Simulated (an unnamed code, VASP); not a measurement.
## Two plane-wave programs on Ni3Se4

```
Ni Se
1.0
     5.85305   -1.80253   -0.10376
     5.85305    1.80253   -0.10376
    -3.12932    0.00000    5.19967
Ni Se
3 4
Direct
  0.00000 0.00000 0.00000
  0.73970 0.73970 0.75743
  0.26030 0.26030 0.24257
  0.88239 0.88239 0.22289
  0.11761 0.11761 0.77711
  0.36553 0.36553 0.70663
  0.63447 0.63447 0.29337
```

Alike in both runs: functional LDA; k mesh 10 × 10 × 8; occupations gaussian, width 0.1 eV; no spin polarisation.

The unnamed code relaxed the structure, and its values are those at the end. VASP's run is a single point on that final structure, the one shown.

```csv
,VASP,unnamed code
version,VASP 6.6.1,unnamed code
potentials or method,"VASP PAW LDA potentials, release 64 (Ni, Se), cutoff 520 eV","scalar-relativistic, plane waves, PAW"
valence electrons in the cell,54,118
```

```csv
,VASP,unnamed code,unnamed code less VASP
gap on the k mesh at the Fermi level (eV),none,none,-
pressure (GPa),0.3,0.0,-0.34
rms of the force components (eV/Å),0.011,0.002,-0.0093
```

LDA's correlation is that of Perdew and Zunger in VASP and of Perdew and Wang (1992) in the unnamed code. A gap of «none» marks a metal or a gap that the smearing closes. VASP's potentials hold 54 valence electrons a cell and the unnamed code's 118, so a difference there can come from the potentials and not from the codes.

How long it took:

|  | unnamed code | VASP |
| --- | --- | --- |
| wall time | 211 s | not given |
| run on | 8 threads | 1 core |
| processor | not recorded | Intel Xeon Platinum 8559C (Emerald Rapids) |
| launch command | `dft run input.yaml --threads 8 --pin off --max-ram 22528MiB --backend cpu --events-out ev --progress --plain --runs-dir out` | `mpirun -np 1 vasp_std > vasp.out` |

Each time is that of a single run on a shared host, so it is rough. The unnamed code's time covers its whole relaxation, of 6 steps. The unnamed code was a development build. These times show the scale of the cost.
